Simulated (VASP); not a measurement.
# SiPdRu5 (P6/mmm) in VASP: further runs

SiPdRu5 is run at these levels: PBE; tasks: single point.

Program: VASP 6.6.1. These are calculated values, not measurements. Logs are shortened: lines on timing, memory, paths and dates and some standing lists are left out, and cuts for length are marked.

## (1) The cell of the first run

It takes space group P6/mmm (No. 191, hexagonal). Conventional cell: a = 5.041 Å, b = 5.041 Å, c = 4.661 Å, α = 90.00°, β = 90.00°, γ = 120.00°. Within 3.1 Å of Si (site symmetry 6/mmm) lie 2 Pd at 2.33 Å and 6 Ru at 2.52 Å. Ru (site symmetry mmm) has 2 Si at 2.52 Å and 8 Ru at 2.52 to 2.75 Å within 3.3 Å. Ru (site symmetry -6m2) has 9 Ru at 2.75 to 2.91 Å and 3 Pd at 2.91 Å and 6 Si at 3.73 Å within 3.8 Å. Pd (site symmetry 6/mmm) has 2 Si at 2.33 Å and 6 Ru at 2.91 Å within 3.1 Å.

The cell was generated, and may not be a known phase.

## (2) Single point, PBE

INCAR

```
PREC     = Accurate       # precision mode
ENCUT    = 500            # plane-wave cutoff, eV
EDIFF    = 1E-6           # SCF threshold, eV
ISMEAR   = 0              # smearing method
SIGMA    = 0.2            # smearing width, eV
LREAL    = False          # projectors in reciprocal space
LASPH    = True           # aspherical terms in the spheres
NELM     = 120            # most SCF steps
ALGO     = Normal         # electronic algorithm
ISIF     = 2              # what is computed and relaxed
LWAVE    = False          # write WAVECAR
LCHARG   = False          # write CHGCAR
GGA      = PE             # functional
NBANDS   = 51             # bands
GGA_COMPAT= False
```

KPOINTS

```
regular mesh
0
Gamma
  4 4 3
```

POSCAR

```
SiPdRu5
1.0
    5.0414536672      0.0000000000      0.0000000000
   -2.5207268336      4.3660269478      0.0000000000
    0.0000000000      0.0000000000      4.6605011007
Si Ru Pd
1 5 1
Direct
    0.0000000000      0.0000000000      0.0000000000
    0.5000000000      0.0000000000      0.0000000000
    0.0000000000      0.5000000000      0.0000000000
    0.5000000000      0.5000000000      0.0000000000
    0.3333333333      0.6666666667      0.5000000000
    0.6666666667      0.3333333333      0.5000000000
    0.0000000000      0.0000000000      0.5000000000
```

Potentials or basis: VASP PAW PBE potentials, release 64 (Si, Ru_pv, Pd).

The run is started by

```console
> cat potpaw_PBE.64/Si/POTCAR potpaw_PBE.64/Ru_pv/POTCAR potpaw_PBE.64/Pd/POTCAR > POTCAR
> mpirun -np 1 vasp_std > vasp.out
```

OUTCAR:

```text
PREC = Accurate
   ENCUT = 500
   EDIFF = 1E-6
   ISMEAR = 0
   LREAL = False
   LASPH = True
   NELM = 120
   ISIF = 2
   GGA = PE

 ion  position               nearest neighbor table
   1  0.000  0.000  0.000-   7 2.33   7 2.33   2 2.52   2 2.52   4 2.52   3 2.52   3 2.52   4 2.52

   2  0.500  0.000  0.000-   1 2.52   1 2.52   4 2.52   4 2.52   3 2.52   3 2.52   6 2.75   5 2.75
                             6 2.75   5 2.75
   3  0.000  0.500  0.000-   4 2.52   4 2.52   1 2.52   1 2.52   2 2.52   2 2.52   6 2.75   5 2.75
                             6 2.75   5 2.75
   4  0.500  0.500  0.000-   3 2.52   3 2.52   1 2.52   2 2.52   2 2.52   1 2.52   6 2.75   5 2.75
                             6 2.75   5 2.75
   5  0.333  0.667  0.500-   3 2.75   3 2.75   2 2.75   2 2.75   4 2.75   4 2.75   7 2.91   6 2.91
                             6 2.91   7 2.91   7 2.91   6 2.91
   6  0.667  0.333  0.500-   3 2.75   3 2.75   2 2.75   2 2.75   4 2.75   4 2.75   7 2.91   5 2.91
                             5 2.91   7 2.91   7 2.91   5 2.91
   7  0.000  0.000  0.500-   1 2.33   1 2.33   6 2.91   5 2.91   6 2.91   5 2.91   6 2.91   5 2.91

  LATTYP: Found a hexagonal cell.
 ALAT       =     5.0414536672
 C/A-ratio  =     0.9244359679

  Lattice vectors:

 A1 = (   5.0414536672,   0.0000000000,   0.0000000000)
 A2 = (  -2.5207268336,   4.3660269478,   0.0000000000)
 A3 = (   0.0000000000,   0.0000000000,   4.6605011007)

Analysis of symmetry for initial positions (statically):
=====================================================================
 Subroutine PRICEL returns:
 Original cell was already a primitive cell.

 Routine SETGRP: Setting up the symmetry group for a
 hexagonal supercell.

 Subroutine GETGRP returns: Found 24 space group operations
 (whereof 24 operations were pure point group operations)
 out of a pool of 24 trial point group operations.

The static configuration has the point symmetry D_6h.

Analysis of symmetry for dynamics (positions and initial velocities):
=====================================================================
 Subroutine PRICEL returns:
 Original cell was already a primitive cell.

 Routine SETGRP: Setting up the symmetry group for a
 hexagonal supercell.

 Subroutine GETGRP returns: Found 24 space group operations
 (whereof 24 operations were pure point group operations)
 out of a pool of 24 trial point group operations.

The dynamic configuration has the point symmetry D_6h.

 Subroutine INISYM returns: Found 24 space group operations
 (whereof 24 operations are pure point group operations),
 and found     1 'primitive' translations

----------------------------------------------------------------------------------------

                                     Primitive cell

  volume of cell :     102.5829

  direct lattice vectors                    reciprocal lattice vectors
     5.041453667  0.000000000  0.000000000     0.198355488  0.114520594  0.000000000
    -2.520726834  4.366026948  0.000000000     0.000000000  0.229041188  0.000000000
     0.000000000  0.000000000  4.660501101     0.000000000  0.000000000  0.214569202

  length of vectors
     5.041453667  5.041453667  4.660501101     0.229041188  0.229041188  0.214569202

  position of ions in fractional coordinates (direct lattice)
     0.000000000  0.000000000  0.000000000
     0.500000000  0.000000000  0.000000000
     0.000000000  0.500000000  0.000000000
     0.500000000  0.500000000  0.000000000
     0.333333333  0.666666667  0.500000000
     0.666666667  0.333333333  0.500000000
     0.000000000  0.000000000  0.500000000

  ion indices of the primitive-cell ions
   primitive index   ion index
                 1           1
                 2           2
                 3           3
                 4           4
                 5           5
                 6           6
                 7           7

----------------------------------------------------------------------------------------

 KPOINTS: regular mesh

Automatic generation of k-mesh.
 Grid dimensions read from file:
 generate k-points for:    4    4    3

 Generating k-lattice:

  Cartesian coordinates                     Fractional coordinates (reciprocal lattice)
     0.049588872  0.028630149  0.000000000     0.250000000  0.000000000  0.000000000
     0.000000000  0.057260297  0.000000000     0.000000000  0.250000000  0.000000000
     0.000000000  0.000000000  0.071523067     0.000000000  0.000000000  0.333333333

  Length of vectors
     0.057260297  0.057260297  0.071523067

  Shift w.r.t. Gamma in fractional coordinates (k-lattice)
     0.000000000  0.000000000  0.000000000

 Subroutine IBZKPT returns following result:
 ===========================================

 Found      8 irreducible k-points:

 Following reciprocal coordinates:
            Coordinates               Weight
  0.000000  0.000000  0.000000      1.000000
  0.250000 -0.000000  0.000000      6.000000
  0.500000 -0.000000  0.000000      3.000000
  0.250000  0.250000  0.000000      6.000000
  0.000000  0.000000  0.333333      2.000000
  0.250000 -0.000000  0.333333     12.000000
  0.500000 -0.000000  0.333333      6.000000
  0.250000  0.250000  0.333333     12.000000
   k-points           NKPTS =      8   k-points in BZ     NKDIM =      8   number of bands    NBANDS=     51
   number of dos      NEDOS =    301   number of ions     NIONS =      7
   total plane-waves  NPLWV =  57600
   dimension x,y,z NGX =    40 NGY =   40 NGZ =   36
   dimension x,y,z NGXF=    80 NGYF=   80 NGZF=   72
   ions per type =               1   5   1
   NGX,Y,Z   is equivalent  to a cutoff of  13.19, 13.19, 12.84 a.u.
   NGXF,Y,Z  is equivalent  to a cutoff of  26.38, 26.38, 25.68 a.u.
 SYSTEM =  unknown system
   PREC   = accura    normal or accurate (medium, high low for compatibility)
   ISTART =      0    job   : 0-new  1-cont  2-samecut
   ICHARG =      2    charge: 1-file 2-atom 10-const
   ISPIN  =      1    spin polarized calculation?
   LNONCOLLINEAR =      F non collinear calculations
   LSORBIT =      F    spin-orbit coupling
   LASPH  =      T    aspherical Exc in radial PAW
   ENCUT  =  500.0 eV  36.75 Ry    6.06 a.u.   9.19  9.19  8.50*2*pi/ulx,y,z
   NELM   =    120;   NELMIN=  2; NELMDL= -5     # of ELM steps
   EDIFF  = 0.1E-05   stopping-criterion for ELM
   LREAL  =      F    real-space projection
   EDIFFG = 0.1E-04   stopping-criterion for IOM
   NSW    =      0    number of steps for IOM
   IBRION =     -1    ionic relax: 0-MD 1-quasi-New 2-CG
   NFREE  =      0    steps in history (QN), initial steepest desc. (CG)
   ISIF   =      2    stress and relaxation
   ISYM   =      2    0-nonsym 1-usesym 2-fastsym
   POTIM  = 0.5000    time-step for ionic-motion
   TEBEG  =    0.0;   TEEND  =   0.0 temperature during run
   PSTRESS=    0.0 pullay stress
   NELECT =      84.0000    total number of electrons
   NUPDOWN=      -1.0000    fix difference up-down
   EMIN   =  10.00;   EMAX   =-10.00  energy-range for DOS
   EFERMI =   0.00;   METHOD = LEGACY
   ISMEAR =     0;   SIGMA  =   0.20  broadening in eV -4-tet -1-fermi 0-gaus
   EFERMI_NEDOS =   21; number of points for ismear=-14 and -15
   IALGO  =     38    algorithm
   IMIX   =      4    mixing-type and parameters
     AMIX     =   0.40;   BMIX     =  1.00
     AMIX_MAG =   1.60;   BMIX_MAG =  1.00
  volume/ion in A,a.u.               =      14.65        98.89
  Fermi-wavevector in a.u.,A,eV,Ry     =   1.531592  2.894289 31.916179  2.345773
  Thomas-Fermi vector in A             =   2.638915
   LORBIT       =      0    0 simple, 1 ext, 2 COOP (PROOUT), +10 PAW based schemes
   GGA     = PE    functional components
   LHFCALC =     F    Hartree Fock is set to
   AEXX    =    0.0000 exact exchange contribution
   IVDW    =     0    specifies the selected vdW correction
   LEPSILON=     F    determine dielectric tensor
   LRPA    =     F    only Hartree local field effects (RPA)
 non-spin polarized calculation
 Gauss-broadening in eV      SIGMA  =   0.20
  energy-cutoff  :      500.00
  volume of cell :      102.58
 maximum number of plane-waves:      2627
 NGX is ok and might be reduce to    40

 number of electron      84.0000008 magnetization

 Free energy of the ion-electron system (eV)
  ---------------------------------------------------
  ext. energy  EPLUGINS =         0.00000000
  ---------------------------------------------------
  free energy    TOTEN  =       -54.46244698 eV

  energy without entropy =      -54.30450735  energy(sigma->0) =      -54.38347716

 E-fermi :  11.0180     XC(G=0): -13.1544

 val. band max:       10.9020255783   @ k =   0.2500  -0.0000   0.0000
 cond. band min:      11.0269588621   @ k =   0.0000   0.0000   0.3333
 fundamental gap:      0.1249332838
 Fermi energy:        11.0180338721

 k-point     1 :       0.0000    0.0000    0.0000
  band No.  band energies     occupation
      1     -32.7699      2.00000
      2     -32.1476      2.00000
      3     -32.1476      2.00000
      4     -32.0836      2.00000
      5     -31.6867      2.00000
      6     -31.6867      2.00000
[... 43 lines left out ...]
     50      14.6736      0.00000
     51      15.2817      0.00000

 k-point     2 :       0.2500   -0.0000    0.0000
  band No.  band energies     occupation
      1     -32.6368      2.00000
      2     -32.1294      2.00000
      3     -32.0463      2.00000
      4     -32.0461      2.00000
      5     -31.7679      2.00000
      6     -31.6868      2.00000
[... 43 lines left out ...]
     50      13.8896      0.00000
     51      15.8818      0.00000

 k-point     3 :       0.5000   -0.0000    0.0000
  band No.  band energies     occupation
      1     -32.4673      2.00000
      2     -32.0282      2.00000
      3     -31.9820      2.00000
      4     -31.8707      2.00000
      5     -31.8623      2.00000
      6     -31.8190      2.00000
[... 259 lines left out ...]
     50      13.4633      0.00000
     51      14.1273      0.00000

 k-point     8 :       0.2500    0.2500    0.3333
  band No.  band energies     occupation
      1     -32.4619      2.00000
      2     -32.1613      2.00000
      3     -31.8943      2.00000
      4     -31.8517      2.00000
      5     -31.8401      2.00000
      6     -31.8296      2.00000
[... 43 lines left out ...]
     50      13.6491      0.00000
     51      14.5079      0.00000

------------------------ aborting loop because EDIFF is reached ----------------------------------------

  FORCE on cell =-STRESS in cart. coord.  units (eV):
  Direction    XX          YY          ZZ          XY          YZ          ZX
  --------------------------------------------------------------------------------------
  -------------------------------------------------------------------------------------
  Total        0.2915796      0.2915796      0.1953665      0.0000000      0.0000000      0.0000000
  in kB        4.5539993      4.5539993      3.0513064      0.0000000      0.0000000      0.0000000
  external PRESSURE =       4.0531017 kB  Pullay stress =       0.0000000 kB

 VOLUME and BASIS-vectors are now :
 -----------------------------------------------------------------------------
  energy-cutoff  :      500.00
  volume of cell :      102.58
      direct lattice vectors                 reciprocal lattice vectors
     5.041453667  0.000000000  0.000000000     0.198355488  0.114520594  0.000000000
    -2.520726834  4.366026948  0.000000000     0.000000000  0.229041188  0.000000000
     0.000000000  0.000000000  4.660501101     0.000000000  0.000000000  0.214569202

 POSITION                                       TOTAL-FORCE (eV/Angst)
 -----------------------------------------------------------------------------------
      0.00000      0.00000      0.00000        -0.000000      0.000000      0.000000
      2.52073      0.00000      0.00000        -0.000000      0.000000      0.000000
     -1.26036      2.18301      0.00000        -0.000000      0.000000      0.000000
      1.26036      2.18301      0.00000        -0.000000      0.000000      0.000000
     -0.00000      2.91068      2.33025        -0.000000      0.000000      0.000000
      2.52073      1.45534      2.33025         0.000000     -0.000000     -0.000000
      0.00000      0.00000      2.33025        -0.000000      0.000000      0.000000
 -----------------------------------------------------------------------------------
    total drift:                               -0.000000      0.000000     -0.000000

  FREE ENERGIE OF THE ION-ELECTRON SYSTEM (eV)
  ---------------------------------------------------
  free  energy   TOTEN  =       -54.4624469796 eV

  energy  without entropy=      -54.3045073489  energy(sigma->0) =      -54.38347716
```

Run time: 49 s. Hardware: 1 thread of Intel Xeon 8481C, shared host; peak memory 0.24 GiB.

Results:

```
Free energy            : -54.4624 eV
Pressure               : 0.4 GPa
Band gap on the k mesh : zero (bands 42 and 43 overlap by 0.53 eV)
```

Levels at points of the mesh, in eV from the Fermi level:
| k point | band 39 | band 40 | band 41 | band 42 | band 43 | band 44 | band 45 | band 46 |
| --- | --- | --- | --- | --- | --- | --- | --- | --- |
| (0.00, 0.00, 0.00) | -0.54 | -0.41 | -0.41 | -0.25 | -0.25 | 0.04 | 0.54 | 0.54 |
| (0.50, 0.00, 0.00) | -0.83 | -0.66 | -0.65 | -0.42 | -0.21 | -0.20 | 0.35 | 0.58 |

Caveat: the k points lie up to 0.45 Å⁻¹ apart, too coarse for converged energies and pressures of a metal.

(Part 1 of 2 ends here.)

The gap in the log of VASP goes by the Fermi energy; the results here count the filled bands.